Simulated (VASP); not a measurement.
# BC5 (P3m1) in VASP: notebook, part 2 of 2

VASP 6.6.1.

## Step 5: Single point, PBE

This run uses another cell than the first one, of 6.19 Å³/atom.

The input, INCAR:

```
PREC     = Accurate       # precision mode
ENCUT    = 520            # plane-wave cutoff, eV
EDIFF    = 1E-6           # SCF threshold, eV
ISMEAR   = -1             # smearing method
SIGMA    = 0.02           # smearing width, eV
LREAL    = False          # projectors in reciprocal space
LASPH    = True           # aspherical terms in the spheres
NELM     = 100            # most SCF steps
ALGO     = Normal         # electronic algorithm
ISIF     = 2              # what is computed and relaxed
LWAVE    = False          # write WAVECAR
LCHARG   = False          # write CHGCAR
GGA      = PE             # functional
NBANDS   = 20             # bands
```

The input, KPOINTS:

```
regular mesh
0
Gamma
  14 14 5
```

The input, POSCAR:

```
BC5
1.0
    2.5768157898      0.0000000000      0.0000000000
   -1.2884078949      2.2315879349      0.0000000000
    0.0000000000      0.0000000000      6.4630240617
C B
5 1
Direct
    0.0000000000      0.0000000000      0.8989420000
    0.6666666667      0.3333333333      0.5813640000
    0.0000000000      0.0000000000      0.6645630000
    0.6666666667      0.3333333333      0.3390330000
    0.3333333333      0.6666666667      0.2595110000
    0.3333333333      0.6666666667      0.0075860000
```

Potentials or basis: VASP PAW PBE potentials, release 64 (C, B).

Started as:

```console
$ cat potpaw_PBE.64/C/POTCAR potpaw_PBE.64/B/POTCAR > POTCAR
$ mpirun -np 1 vasp_std > vasp.out
```

OUTCAR:

```text
PREC = Accurate
   ENCUT = 520
   EDIFF = 1E-6
   ISMEAR = -1
   LREAL = False
   LASPH = True
   NELM = 100
   ISIF = 2
   GGA = PE

 ion  position               nearest neighbor table
   1  0.000  0.000  0.899-   3 1.51   6 1.65   6 1.65   6 1.65
   2  0.667  0.333  0.581-   4 1.57   3 1.58   3 1.58   3 1.58
   3  0.000  0.000  0.665-   1 1.51   2 1.58   2 1.58   2 1.58
   4  0.667  0.333  0.339-   2 1.57   5 1.57   5 1.57   5 1.57
   5  0.333  0.667  0.260-   4 1.57   4 1.57   4 1.57   6 1.63
   6  0.333  0.667  0.008-   5 1.63   1 1.65   1 1.65   1 1.65

  LATTYP: Found a hexagonal cell.
 ALAT       =     2.5768157898
 C/A-ratio  =     2.5081436117

  Lattice vectors:

 A1 = (   2.5768157898,   0.0000000000,   0.0000000000)
 A2 = (  -1.2884078949,   2.2315879349,   0.0000000000)
 A3 = (   0.0000000000,   0.0000000000,   6.4630240617)

Analysis of symmetry for initial positions (statically):
=====================================================================
 Subroutine PRICEL returns:
 Original cell was already a primitive cell.

 Routine SETGRP: Setting up the symmetry group for a
[... 179 lines left out ...]
 fundamental gap:      0.0014168598
 Fermi energy:         7.4189765699

 k-point     1 :       0.0000    0.0000    0.0000
  band No.  band energies     occupation
      1     -12.0040      2.00000
      2      -9.4506      2.00000
      3      -7.5893      2.00000
      4      -0.6559      2.00000
      5       0.1723      2.00000
      6       5.8609      2.00000
[... 541 lines left out ...]
     19      21.3544      0.00000
     20      22.0121      0.00000

 [... further k-points ...]

------------------------ aborting loop because EDIFF is reached ----------------------------------------

  FORCE on cell =-STRESS in cart. coord.  units (eV):
  Direction    XX          YY          ZZ          XY          YZ          ZX
  --------------------------------------------------------------------------------------
  -------------------------------------------------------------------------------------
  Total       -2.3369901     -2.3369901     -2.6994537      0.0000000      0.0000000      0.0000000
  in kB     -100.7475073   -100.7475073   -116.3732900      0.0000000      0.0000000      0.0000000
  external PRESSURE =    -105.9561015 kB  Pullay stress =       0.0000000 kB

 VOLUME and BASIS-vectors are now :
 -----------------------------------------------------------------------------
  energy-cutoff  :      520.00
  volume of cell :       37.16
      direct lattice vectors                 reciprocal lattice vectors
     2.576815790  0.000000000  0.000000000     0.388075859  0.224055701  0.000000000
    -1.288407895  2.231587935  0.000000000     0.000000000  0.448111403  0.000000000
     0.000000000  0.000000000  6.463024062     0.000000000  0.000000000  0.154726331

 POSITION                                       TOTAL-FORCE (eV/Angst)
 -----------------------------------------------------------------------------------
      0.00000      0.00000      5.80988         0.000000     -0.000000      0.050656
      1.28841      0.74386      3.75737        -0.000000      0.000000      0.067046
      0.00000      0.00000      4.29509         0.000000     -0.000000     -0.029843
      1.28841      0.74386      2.19118         0.000000      0.000000     -0.038070
     -0.00000      1.48773      1.67723        -0.000000      0.000000      0.119673
     -0.00000      1.48773      0.04903         0.000000     -0.000000     -0.169463
 -----------------------------------------------------------------------------------
    total drift:                               -0.000000      0.000000      0.000100

  FREE ENERGIE OF THE ION-ELECTRON SYSTEM (eV)
  ---------------------------------------------------
  free  energy   TOTEN  =       -51.2691849333 eV

  energy  without entropy=      -51.2672539695  energy(sigma->0) =      -51.26821945
```

OSZICAR:

```text
N       E                     dE             d eps       ncg     rms          rms(c)
DAV:   1     0.400782420766E+02    0.40078E+02   -0.11628E+04  4160   0.107E+03
DAV:   2    -0.496230271290E+02   -0.89701E+02   -0.86907E+02  5252   0.210E+02
DAV:   3    -0.528940540287E+02   -0.32710E+01   -0.32418E+01  5704   0.357E+01
DAV:   4    -0.529127634339E+02   -0.18709E-01   -0.18693E-01  5832   0.297E+00
DAV:   5    -0.529129105831E+02   -0.14715E-03   -0.14711E-03  5648   0.239E-01    0.863E+00
DAV:   6    -0.516385444075E+02    0.12744E+01   -0.14758E+00  5816   0.823E+00    0.508E+00
DAV:   7    -0.512938022897E+02    0.34474E+00   -0.87687E-01  5528   0.576E+00    0.211E+00
DAV:   8    -0.512666506659E+02    0.27152E-01   -0.14280E-01  5772   0.262E+00    0.843E-01
DAV:   9    -0.512693039883E+02   -0.26533E-02   -0.14738E-02  5772   0.806E-01    0.326E-01
DAV:  10    -0.512691746887E+02    0.12930E-03   -0.22496E-03  5412   0.303E-01    0.396E-02
DAV:  11    -0.512691712135E+02    0.34752E-05   -0.14792E-04  5684   0.818E-02    0.190E-02
DAV:  12    -0.512691819794E+02   -0.10766E-04   -0.17773E-05  5448   0.289E-02    0.864E-03
DAV:  13    -0.512691845620E+02   -0.25826E-05   -0.34024E-06  5192   0.133E-02    0.303E-03
DAV:  14    -0.512691849333E+02   -0.37136E-06   -0.62298E-07  3160   0.601E-03
   1 F= -.51269185E+02 E0= -.51268219E+02  d E =-.193096E-02
```

stdout:

```text
POSCAR found type information on POSCAR C B
 POSCAR found :  2 types and       6 ions
 scaLAPACK will be used
 LDA part: xc-table for (Slater+PW92), standard interpolation
 POSCAR, INCAR and KPOINTS ok, starting setup
 FFT: planning ... GRIDC
 FFT: planning ... GRID_SOFT
 FFT: planning ... GRID
 WAVECAR not read
 entering main loop
```

Wall time 36 s (1 thread of Intel Xeon Platinum 8559C (Emerald Rapids), shared host); peak memory 0.18 GiB.

Results:

```yaml
Free_energy: -51.2692 eV
Pressure: -10.6 GPa
Largest_force: 0.169 eV/Å
Band_gap_on_the_k_mesh: zero (an odd number of electrons rules out a gap without spin polarisation)
```

Forces on the atoms (eV/Å):
```
C    0.000  0.000  0.051
C    0.000  0.000  0.067
C    0.000  0.000 -0.030
C    0.000  0.000 -0.038
C    0.000  0.000  0.120
B    0.000  0.000 -0.169
```

Caveat: the cell stands under tension; an odd number of electrons without spin polarisation forces a metal; a magnetic or distorted state may lie lower.

## Step 6: The runs side by side

```tsv
cell	gap on the mesh (eV)	pressure (GPa)	largest force (eV/Å)
a = 2.526, b = 2.526, c = 6.335 Å, angles 90.0, 90.0, 120.0°, 6 atoms, atomic positions A	none	12.2	0.21
a = 2.552, b = 2.552, c = 6.400 Å, angles 90.0, 90.0, 120.0°, 6 atoms, atomic positions A	none	0.0	0.14
a = 2.552, b = 2.552, c = 6.400 Å, angles 90.0, 90.0, 120.0°, 6 atoms, atomic positions B	none	0.2	2.61
a = 2.577, b = 2.577, c = 6.463 Å, angles 90.0, 90.0, 120.0°, 6 atoms, atomic positions A	none	-10.6	0.17
```

Alike in all rows: task single point; level PBE; potentials or basis VASP PAW PBE potentials, release 64 (C, B); no spin polarisation; k mesh 14 × 14 × 5; cutoff (eV) 520; smearing fermi-dirac 0.02 eV.

Caveats: an odd number of electrons without spin polarisation forces a metal; a magnetic or distorted state may lie lower; the cell stands under pressure (at least some runs); the stress differs along the axes, from -6 to 4 GPa (at least some runs); the cell stands under tension (at least some runs).

Total energies depend on the potentials used, so only differences within one code and one set of settings carry meaning.

The gap in the log of VASP goes by the Fermi energy; the results here count the filled bands.